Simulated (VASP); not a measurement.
# B16As15 (a cell with a defect) in VASP: notebook

The runs below take B16As15 (a cell with a defect) through single point, with PBE.

All numbers are computed with VASP 6.6.1; they aren't measurements. Logs are shortened: lines on timing, memory, paths and dates and some standing lists are left out, and cuts for length are marked.

## 1. The cell of the first run

The cell holds a defect, 31 atoms: a = 8.330 Å, b = 8.330 Å, c = 8.330 Å, α = 109.47°, β = 109.47°, γ = 109.47°.

## 2. Single point, PBE

INCAR

```
SYSTEM = B16As15
PREC = Accurate
ENCUT = 420
EDIFF = 1E-6
ISMEAR = -1
SIGMA = 0.01
LREAL = Auto
LASPH = .TRUE.
NELM = 120
ALGO = Normal
ISIF = 2
LWAVE = .FALSE.
LCHARG = .FALSE.
GGA = PE
NELECT = 120.0
NBANDS = 82
GGA_COMPAT = .FALSE.
```

KPOINTS

```
Automatic mesh
0
G
  1 1 1
  0 0 0
```

POSCAR

```
B16As15
1.0
   -4.8093418000      4.8093418000     -4.8093418000
    4.8093418000      4.8093418000      4.8093418000
    4.8093418000     -4.8093418000     -4.8093418000
B As
16 15
Direct
   -0.0066126512     -0.0131088624      0.7397225333
   -0.0062318299      0.2473936246      0.5027963494
    0.0006963531      0.4979930934      0.2586992257
    0.0360492157      0.7624447695      0.0346077503
    0.2550006947      0.0022319062      0.5060730972
    0.2836697945      0.2847376121      0.2854395793
    0.2567397060      0.4961005267     -0.0014579958
    0.2396475543      0.7526242988      0.7537485691
    0.5076381762      0.0047052177      0.2550056850
    0.5024865357      0.2498104834     -0.0014188012
    0.4549489496      0.4998590452      0.7416120850
    0.4997379267      0.7526046496      0.4976205892
    0.7390332498     -0.0101932867     -0.0112174394
    0.7549129696      0.2160657411      0.7566967896
    0.7480974839      0.5068801723      0.4695233972
    0.7518866719      0.7524170979      0.2353008056
   -0.0864027797     -0.1187516970     -0.0908215756
    0.0046465818      0.2473632670      0.7559499098
    0.0009910920      0.4994812388      0.5119809742
    0.0027000576      0.7463635668      0.2557796994
    0.2508957671      0.0019459004      0.7525516278
    0.2400117413      0.2407346053      0.4956727135
    0.2504218976      0.4969310977      0.2499780739
    0.2579760499      0.7469794515      0.0036286670
    0.5040979828      0.0073909282      0.5033470484
    0.4997853345      0.2474728455      0.2486464988
    0.5093923663      0.4983147590     -0.0019954914
    0.4820922688      0.7492977521      0.7390931333
    0.7513096699      0.0021778448      0.2466587008
    0.7551546867      0.2531385896      0.0075180766
    0.7414886794      0.7512549846      0.4805107634
```

Potentials or basis: VASP PAW PBE potentials, release 64 (B, As).

Run with:

```console
$ cat potpaw_PBE.64/B/POTCAR potpaw_PBE.64/As/POTCAR > POTCAR
$ mpirun -np 1 vasp_gam > vasp.out
```

OUTCAR:

```text
SYSTEM = B16As15
   PREC = Accurate
   ENCUT = 420
   EDIFF = 1E-6
   ISMEAR = -1
   LREAL = Auto
   LASPH = .TRUE.
   NELM = 120
   ISIF = 2
   GGA = PE
   NELECT = 120.0

 ion  position               nearest neighbor table
   1  0.993  0.987  0.740-  17 2.07  21 2.07  31 2.08  18 2.10
   2  0.994  0.247  0.503-  19 2.06  29 2.07  18 2.08  22 2.09
   3  0.001  0.498  0.259-  30 2.06  20 2.07  19 2.10  23 2.11
   4  0.036  0.762  0.035-  17 1.94  24 1.99  20 1.99
   5  0.255  0.002  0.506-  22 2.06  21 2.07  25 2.07  20 2.11
   6  0.284  0.285  0.285-  23 1.98  22 2.02  26 2.03
   7  0.257  0.496  0.999-  18 2.07  24 2.07  27 2.10  23 2.11
   8  0.240  0.753  0.754-  19 2.04  21 2.05  24 2.05  28 2.07
   9  0.508  0.005  0.255-  29 2.06  26 2.06  25 2.07  24 2.11
  10  0.502  0.250  0.999-  27 2.05  21 2.07  30 2.07  26 2.10
  11  0.455  0.500  0.742-  28 2.02  22 2.02  27 2.04
  12  0.500  0.753  0.498-  31 2.07  28 2.07  23 2.09  25 2.09
  13  0.739  0.990  0.989-  28 2.08  29 2.08  30 2.10  17 2.12
  14  0.755  0.216  0.757-  30 2.01  25 2.01  18 2.01
  15  0.748  0.507  0.470-  31 2.03  26 2.04  19 2.04
  16  0.752  0.752  0.235-  27 2.04  29 2.05  20 2.06  31 2.08
  17  0.914  0.881  0.909-   4 1.94   1 2.07  13 2.12
  18  0.005  0.247  0.756-  14 2.01   7 2.07   2 2.08   1 2.10
  19  0.001  0.499  0.512-   8 2.04  15 2.04   2 2.06   3 2.10
  20  0.003  0.746  0.256-   4 1.99  16 2.06   3 2.07   5 2.11
  21  0.251  0.002  0.753-   8 2.05   5 2.07  10 2.07   1 2.07
  22  0.240  0.241  0.496-  11 2.02   6 2.02   5 2.06   2 2.09
  23  0.250  0.497  0.250-   6 1.98  12 2.09   3 2.11   7 2.11
  24  0.258  0.747  0.004-   4 1.99   8 2.05   7 2.07   9 2.11
  25  0.504  0.007  0.503-  14 2.01   5 2.07   9 2.07  12 2.09
  26  0.500  0.247  0.249-   6 2.03  15 2.04   9 2.06  10 2.10
  27  0.509  0.498  0.998-  11 2.04  16 2.04  10 2.05   7 2.10
  28  0.482  0.749  0.739-  11 2.02   8 2.07  12 2.07  13 2.08
  29  0.751  0.002  0.247-  16 2.05   9 2.06   2 2.07  13 2.08
  30  0.755  0.253  0.008-  14 2.01   3 2.06  10 2.07  13 2.10
  31  0.741  0.751  0.481-  15 2.03  12 2.07  16 2.08   1 2.08

  LATTYP: Found a body centered cubic cell.
 ALAT       =     9.6186836000

  Lattice vectors:

 A1 = (  -4.8093418000,   4.8093418000,  -4.8093418000)
 A2 = (   4.8093418000,   4.8093418000,   4.8093418000)
 A3 = (   4.8093418000,  -4.8093418000,  -4.8093418000)

Analysis of symmetry for initial positions (statically):
=====================================================================
 Subroutine PRICEL returns:
 Original cell was already a primitive cell.

 Routine SETGRP: Setting up the symmetry group for a
 body centered cubic supercell.

 Subroutine GETGRP returns: Found  1 space group operations
 (whereof  1 operations were pure point group operations)
 out of a pool of 48 trial point group operations.

The static configuration has the point symmetry C_1 .

Analysis of symmetry for dynamics (positions and initial velocities):
=====================================================================
 Subroutine PRICEL returns:
 Original cell was already a primitive cell.

 Routine SETGRP: Setting up the symmetry group for a
 body centered cubic supercell.

 Subroutine GETGRP returns: Found  1 space group operations
 (whereof  1 operations were pure point group operations)
 out of a pool of 48 trial point group operations.

The dynamic configuration has the point symmetry C_1 .

 Subroutine INISYM returns: Found  1 space group operations
 (whereof  1 operations are pure point group operations),
 and found     1 'primitive' translations

----------------------------------------------------------------------------------------

                                     Primitive cell

  volume of cell :     444.9559

  direct lattice vectors                    reciprocal lattice vectors
    -4.809341800  4.809341800 -4.809341800     0.000000000  0.103964330 -0.103964330
     4.809341800  4.809341800  4.809341800     0.103964330  0.103964330  0.000000000
     4.809341800 -4.809341800 -4.809341800     0.103964330  0.000000000 -0.103964330

  length of vectors
     8.330024349  8.330024349  8.330024349     0.147027766  0.147027766  0.147027766

  position of ions in fractional coordinates (direct lattice)
     0.993387349  0.986891138  0.739722533
     0.993768170  0.247393625  0.502796349
     0.000696353  0.497993093  0.258699226
     0.036049216  0.762444770  0.034607750
     0.255000695  0.002231906  0.506073097
     0.283669794  0.284737612  0.285439579
[... 23 lines left out ...]
     0.755154687  0.253138590  0.007518077
     0.741488679  0.751254985  0.480510763

  ion indices of the primitive-cell ions
   primitive index   ion index
                 1           1
                 2           2
                 3           3
                 4           4
                 5           5
                 6           6
[... 23 lines left out ...]
                30          30
                31          31

----------------------------------------------------------------------------------------

 KPOINTS: Automatic mesh

Automatic generation of k-mesh.
 Grid dimensions read from file:
 generate k-points for:    1    1    1

 Generating k-lattice:

  Cartesian coordinates                     Fractional coordinates (reciprocal lattice)
     0.000000000  0.103964330 -0.103964330     1.000000000  0.000000000  0.000000000
     0.103964330  0.103964330  0.000000000     0.000000000  1.000000000  0.000000000
     0.103964330  0.000000000 -0.103964330     0.000000000  0.000000000  1.000000000

  Length of vectors
     0.147027766  0.147027766  0.147027766

  Shift w.r.t. Gamma in fractional coordinates (k-lattice)
     0.000000000  0.000000000  0.000000000

 Subroutine IBZKPT returns following result:
 ===========================================

 Found      1 irreducible k-points:

 Following reciprocal coordinates:
            Coordinates               Weight
  0.000000  0.000000  0.000000      1.000000
   k-points           NKPTS =      1   k-points in BZ     NKDIM =      1   number of bands    NBANDS=     82
   number of dos      NEDOS =    301   number of ions     NIONS =     31
   total plane-waves  NPLWV = 175616
   dimension x,y,z NGX =    56 NGY =   56 NGZ =   56
   dimension x,y,z NGXF=   112 NGYF=  112 NGZF=  112
   ions per type =              16  15
   NGX,Y,Z   is equivalent  to a cutoff of  11.18, 11.18, 11.18 a.u.
   NGXF,Y,Z  is equivalent  to a cutoff of  22.35, 22.35, 22.35 a.u.
 SYSTEM =  B16As15
   PREC   = accura    normal or accurate (medium, high low for compatibility)
   ISTART =      0    job   : 0-new  1-cont  2-samecut
   ICHARG =      2    charge: 1-file 2-atom 10-const
   ISPIN  =      1    spin polarized calculation?
   LNONCOLLINEAR =      F non collinear calculations
   LSORBIT =      F    spin-orbit coupling
   LASPH  =      T    aspherical Exc in radial PAW
   ENCUT  =  420.0 eV  30.87 Ry    5.56 a.u.  13.92 13.92 13.92*2*pi/ulx,y,z
   NELM   =    120;   NELMIN=  2; NELMDL= -5     # of ELM steps
   EDIFF  = 0.1E-05   stopping-criterion for ELM
   LREAL  =      T    real-space projection
   EDIFFG = 0.1E-04   stopping-criterion for IOM
   NSW    =      0    number of steps for IOM
   IBRION =     -1    ionic relax: 0-MD 1-quasi-New 2-CG
   NFREE  =      0    steps in history (QN), initial steepest desc. (CG)
   ISIF   =      2    stress and relaxation
   ISYM   =      2    0-nonsym 1-usesym 2-fastsym
   POTIM  = 0.5000    time-step for ionic-motion
   TEBEG  =    0.0;   TEEND  =   0.0 temperature during run
   PSTRESS=    0.0 pullay stress
   NELECT =     120.0000    total number of electrons
   NUPDOWN=      -1.0000    fix difference up-down
   EMIN   =  10.00;   EMAX   =-10.00  energy-range for DOS
   EFERMI =   0.00;   METHOD = LEGACY
   ISMEAR =    -1;   SIGMA  =   0.01  broadening in eV -4-tet -1-fermi 0-gaus
   EFERMI_NEDOS =   21; number of points for ismear=-14 and -15
   IALGO  =     38    algorithm
   IMIX   =      4    mixing-type and parameters
     AMIX     =   0.40;   BMIX     =  1.00
     AMIX_MAG =   1.60;   BMIX_MAG =  1.00
  volume/ion in A,a.u.               =      14.35        96.86
  Fermi-wavevector in a.u.,A,eV,Ry     =   1.057701  1.998765 15.221267  1.118732
  Thomas-Fermi vector in A             =   2.192984
   LORBIT       =      0    0 simple, 1 ext, 2 COOP (PROOUT), +10 PAW based schemes
   GGA     = PE    functional components
   LHFCALC =     F    Hartree Fock is set to
   AEXX    =    0.0000 exact exchange contribution
   IVDW    =     0    specifies the selected vdW correction
   LEPSILON=     F    determine dielectric tensor
   LRPA    =     F    only Hartree local field effects (RPA)
 non-spin polarized calculation
  energy-cutoff  :      420.00
  volume of cell :      444.96
 maximum number of plane-waves:      4343
 NGX is ok and might be reduce to    54
   NGX = 27   NGY = 27   NGZ = 27

 number of electron     120.0000000 magnetization

 Free energy of the ion-electron system (eV)
  ---------------------------------------------------
  ext. energy  EPLUGINS =         0.00000000
  ---------------------------------------------------
  free energy    TOTEN  =      -184.24301588 eV

  energy without entropy =     -184.24301588  energy(sigma->0) =     -184.24301588

 E-fermi :   5.0349     XC(G=0): -10.1442

 val. band max:        4.8311333583   @ k =   0.0000   0.0000   0.0000
 cond. band min:       5.2388789499   @ k =   0.0000   0.0000   0.0000
 fundamental gap:      0.4077455916
 Fermi energy:         5.0349014483

 k-point     1 :       0.0000    0.0000    0.0000
  band No.  band energies     occupation
      1      -9.6988      2.00000
      2      -7.7009      2.00000
      3      -7.5963      2.00000
      4      -7.4337      2.00000
      5      -7.4175      2.00000
      6      -7.3783      2.00000
[... 64 lines left out ...]
     71       8.1075      0.00000
     72       8.6079      0.00000
 [bands above 72 left out]

------------------------ aborting loop because EDIFF is reached ----------------------------------------

  FORCE on cell =-STRESS in cart. coord.  units (eV):
  Direction    XX          YY          ZZ          XY          YZ          ZX
  --------------------------------------------------------------------------------------
  -------------------------------------------------------------------------------------
  Total      -22.5910002    -21.4522138    -18.4538405      0.5566908      0.0924025      1.3313237
  in kB      -81.3446734    -77.2441818    -66.4477719      2.0045075      0.3327189      4.7937715
  external PRESSURE =     -75.0122091 kB  Pullay stress =       0.0000000 kB

 VOLUME and BASIS-vectors are now :
 -----------------------------------------------------------------------------
  energy-cutoff  :      420.00
  volume of cell :      444.96
      direct lattice vectors                 reciprocal lattice vectors
    -4.809341800  4.809341800 -4.809341800     0.000000000  0.103964330 -0.103964330
     4.809341800  4.809341800  4.809341800     0.103964330  0.103964330  0.000000000
     4.809341800 -4.809341800 -4.809341800     0.103964330  0.000000000 -0.103964330

 POSITION                                       TOTAL-FORCE (eV/Angst)
 -----------------------------------------------------------------------------------
      3.52634      5.96626     -3.58882         0.119734     -0.015874     -0.009477
     -1.17145      3.55105     -6.00769        -0.021397     -0.041942      0.036027
      3.63584      1.15420      1.14750         0.021791     -0.074349      0.025365
      3.65993      3.67379      3.32704         0.060619      0.029640      0.061942
      1.21823     -1.19676     -3.64953        -0.019292     -0.028626      0.051502
      1.37791      1.36089     -1.36764        -0.108014     -0.062598      0.067572
[... 23 lines left out ...]
     -2.37821      4.81307     -2.45052        -0.113067     -0.085906     -0.083275
      2.35791      4.86817     -2.26397         0.044152     -0.069166     -0.073101
 -----------------------------------------------------------------------------------
    total drift:                                0.000269      0.005994      0.026456

  FREE ENERGIE OF THE ION-ELECTRON SYSTEM (eV)
  ---------------------------------------------------
  free  energy   TOTEN  =      -184.2430158835 eV

  energy  without entropy=     -184.2430158823  energy(sigma->0) =     -184.24301588
```

Wall time 2.3 min (1 thread of Intel Xeon 8259CL, shared host); peak memory 0.38 GiB.

Results:

| Quantity | Value |
| --- | --- |
| Free energy | -184.2430 eV |
| Largest force | 1.277 eV/Å |

Forces in eV/Å, atoms in the order of the input:
```
B    0.120 -0.016 -0.009
B   -0.021 -0.042  0.036
B    0.022 -0.074  0.025
B    0.061  0.030  0.062
B   -0.019 -0.029  0.052
B   -0.108 -0.063  0.068
B   -0.018  0.000 -0.005
B   -0.045  0.030 -0.015
B   -0.013 -0.065  0.013
B   -0.113  0.039  0.025
B   -0.021  0.002 -0.031
B    0.023 -0.036  0.035
B   -0.346  0.142 -0.306
B    0.015  0.057  0.007
B   -0.229 -0.051  0.218
B    0.017 -0.037 -0.069
As   1.092  0.636 -0.184
As  -0.037  0.060  0.015
As   0.038 -0.065 -0.056
As  -0.051 -0.058  0.015
As  -0.039 -0.020  0.040
As  -0.013 -0.017  0.034
As   0.000 -0.038  0.020
As  -0.052 -0.050  0.051
As   0.014 -0.013  0.037
As  -0.179 -0.052  0.103
As  -0.005 -0.007 -0.066
As  -0.025 -0.011  0.017
As   0.005 -0.097  0.024
As  -0.113 -0.086 -0.083
As   0.044 -0.069 -0.073
```

Caveat: the k points lie up to 0.92 Å⁻¹ apart; the cell carries a net charge on a neutralising background, which shifts energy and pressure; the cell is charged against a uniform background, so pressure and absolute levels hang on convention.

## 3. Single point, PBE

INCAR

```
  PREC = Accurate
  ENCUT = 420
  EDIFF = 1E-6
  ISMEAR = -1
  SIGMA = 0.01
  LREAL = Auto
  LASPH = T
  NELM = 120
  ALGO = Normal
  ISIF = 2
  LWAVE = F
  LCHARG = F
  GGA = PE
  NBANDS = 82
  NELECT = 120.0
  GGA_COMPAT = F
```

KPOINTS

```
Automatic mesh
0
Gamma
  1 1 1
```

POSCAR

```
B16As15
1.0
   -4.8093418000      4.8093418000     -4.8093418000
    4.8093418000      4.8093418000      4.8093418000
    4.8093418000     -4.8093418000     -4.8093418000
B As
16 15
Direct
   -0.0073247029     -0.0229785082      0.7295523267
   -0.0017328775      0.2484162178      0.5054936000
    0.0068935629      0.4981378117      0.2574856501
    0.0366977452      0.7500436962      0.0330318590
    0.2589322098      0.0020379088      0.5096286773
    0.2886852417      0.2896766456      0.2931328358
    0.2547679186      0.4935319839     -0.0012552653
    0.2343867512      0.7499031364      0.7536003160
    0.5115064810      0.0068030099      0.2553234000
    0.4999669601      0.2517761370      0.0074115132
    0.4539849923      0.4976981466      0.7388390445
    0.5030143626      0.7499620842      0.4965945652
    0.7059558545      0.0022741158     -0.0090627786
    0.7489810768      0.2104399192      0.7534516470
    0.7658369176      0.5233829502      0.5030962865
    0.7474532170      0.7500754053      0.2267231246
   -0.1528425366     -0.2513491555     -0.1897261700
    0.0001052119      0.2417060480      0.7570998593
    0.0000040546      0.4969855750      0.5035782651
    0.0052991659      0.7502215792      0.2600005473
    0.2532517028      0.0030694429      0.7568933861
    0.2401416967      0.2370338910      0.4955504514
    0.2516142646      0.4980041136      0.2488034849
    0.2648541220      0.7501212536      0.0082295045
    0.5037052056      0.0020399881      0.5008750886
    0.5086678389      0.2586176137      0.2656536077
    0.5029831733      0.4945397102     -0.0083357560
    0.4817431566      0.7499429548      0.7401458761
    0.7586523586      0.0056864330      0.2471224857
    0.7530327747      0.2630995160      0.0084873360
    0.7388596294      0.7501344571      0.4691241741
```

Potentials or basis: VASP PAW PBE potentials, release 64 (B, As).

Run with:

```console
$ cat potpaw_PBE.64/B/POTCAR potpaw_PBE.64/As/POTCAR > POTCAR
$ mpirun -np 1 vasp_gam > vasp.out
```

It took 2.7 min on 1 thread of Intel Xeon 8259CL, shared host; peak memory 0.38 GiB.

It converged, with:

```
Free energy   : -182.6238 eV
Largest force : 0.069 eV/Å
```

Forces in eV/Å, atoms in the order of the input:
```
B    0.030 -0.043  0.002
B    0.002 -0.005 -0.016
B   -0.002  0.003 -0.007
B    0.009 -0.026 -0.012
B    0.010 -0.013  0.004
B   -0.035 -0.022  0.016
B   -0.013 -0.014 -0.016
B    0.017  0.006  0.011
B    0.005 -0.008 -0.003
B    0.008 -0.006 -0.001
B   -0.007  0.061 -0.022
B    0.015 -0.016  0.004
B    0.010  0.025 -0.017
B    0.020  0.032  0.013
B    0.037 -0.017 -0.046
B    0.008  0.017 -0.004
As  -0.030 -0.028  0.020
As  -0.006  0.024  0.004
As  -0.023  0.013 -0.005
As   0.025 -0.019 -0.009
As   0.006  0.004 -0.020
As  -0.012 -0.025  0.010
As   0.012  0.018  0.026
As  -0.024  0.031 -0.004
As  -0.016 -0.009  0.017
As  -0.017  0.015 -0.006
As  -0.002 -0.023 -0.006
As  -0.011  0.023  0.008
As  -0.007  0.000 -0.009
As   0.014 -0.005  0.003
As  -0.024  0.007  0.065
```

Levels at points of the mesh, in eV from the Fermi level:
```
           k point  band 56  band 57  band 58  band 59  band 60  band 61  band 62  band 63  band 64  band 65
(0.00, 0.00, 0.00)    -1.70    -1.54    -0.96    -0.73    -0.14     0.14     0.20     0.61     1.20     1.42
```

Caveat: the k points lie up to 0.92 Å⁻¹ apart; the cell carries a net charge on a neutralising background, which shifts energy and pressure; the cell is charged against a uniform background, so pressure and absolute levels hang on convention.
